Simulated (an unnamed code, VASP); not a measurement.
# Two plane-wave programs on CdSi2Te4

The input INCAR:

```
SYSTEM = CdSi2Te4
PREC = Accurate
ENCUT = 520
EDIFF = 1E-7
ISMEAR = -1
SIGMA = 0.1
LREAL = .FALSE.
LASPH = .TRUE.
NELM = 60
ALGO = Normal
ISIF = 2
LWAVE = .FALSE.
LCHARG = .TRUE.
GGA = PS
LELF = .TRUE.
LVHAR = .TRUE.
NBANDS = 31
```

The input KPOINTS:

```
Automatic mesh
0
G
  4 4 4
  0 0 0
```

The input POSCAR:

```
CdSi2Te4
1.0
    0.0000000000      5.9423180000      0.0000000000
    5.9423180000      0.0000000000      0.0000000000
    2.9711590000      2.9711590000     -5.9380080000
Cd Si Te
1 2 4
Direct
    0.0000000000      0.0000000000      0.0000000000
    0.5000000000      0.5000000000      0.0000000000
    0.7500000000      0.2500000000      0.5000000000
    0.3700000000      0.3900000000      0.7400000000
    0.6100000000      0.1100000000      0.2600000000
    0.8900000000      0.8700000000      0.7400000000
    0.1300000000      0.6300000000      0.2600000000
```

Input for the unnamed code:

```yaml
crystal:
  lattice:
    - [0.0, 5.942318, 0.0]
    - [5.942318, 0.0, 0.0]
    - [2.971159, 2.971159, -5.938008]
  atoms:
    - { symbol: Cd, position: [0.0, 0.0, 0.0] }
    - { symbol: Si, position: [0.5, 0.5, 0.0] }
    - { symbol: Si, position: [0.75, 0.25, 0.5] }
    - { symbol: Te, position: [0.37, 0.39, 0.74] }
    - { symbol: Te, position: [0.61, 0.11, 0.26] }
    - { symbol: Te, position: [0.89, 0.87, 0.74] }
    - { symbol: Te, position: [0.13, 0.63, 0.26] }
  symmetry: { tolerance: 0.0003 }
kpoints:
  mp_grid: { grid: [4, 4, 4], shift: [0, 0, 0] }
magnetization:
  spin_polarized: false
scf:
  occupations: { method: fermi_dirac }
  mixing: { algorithm: anderson, beta: 0.1 }
hamiltonian:
  pseudopotentials: { kind: paw }
  xc: pbesol
basis:
  ecutwfc: 420
output:
  forces: true
  stress: true
  eigenvalues: true
  write_density: true
  write_potential: true
  elf: true
  volumetric_format: npy
```

Alike in both runs: task single point; functional PBEsol; k mesh 4 × 4 × 4; no spin polarisation.

```csv
,VASP,unnamed code
version,VASP 6.6.1,unnamed code
potentials or method,"VASP PAW PBE potentials, release 64 (Cd, Si, Te)",PAW plane waves
plane-wave cutoff (eV),520,420
occupations,"fermi-dirac, width 0.1 eV",fermi-dirac
valence electrons in the cell,44,92
```

```tsv
	VASP	unnamed code	unnamed code less VASP
gap on the k mesh at the Fermi level (eV)	none	none	-
pressure (GPa)	5.5	5.2	-0.22
traceless stress, the component that is largest in VASP (GPa)	0.45	0.45	-0.005
rms of the force components (eV/Å)	0.714	0.701	-0.0134
```

VASP's potentials were made for PBE, not for PBEsol. Atom by atom the forces differ by 0.014 eV/Å (rms over components). A gap of «none» marks a metal or a gap that the smearing closes. VASP's potentials hold 44 valence electrons a cell and the unnamed code's 92, so a difference there can come from the potentials and not from the codes.

Spin-orbit coupling is off throughout.

Cost of the runs:

|  | unnamed code | VASP |
| --- | --- | --- |
| wall time | 25 s | not given |
| run on | 1 thread | 1 core |
| processor | Arm Neoverse V1 | Intel Xeon Platinum 8259CL (Skylake/Cascade Lake) |
| launch command | `dft run input.yaml --threads 1 --pin off --max-ram 2560MiB --backend cpu --events-out ev --progress --plain --runs-dir out` | `mpirun -np 1 vasp_std > vasp.out` |

Each run was timed once on a shared host, so it is rough. A run may also have computed things that aren't shown. The unnamed code was a development build. These times show the scale of the cost.
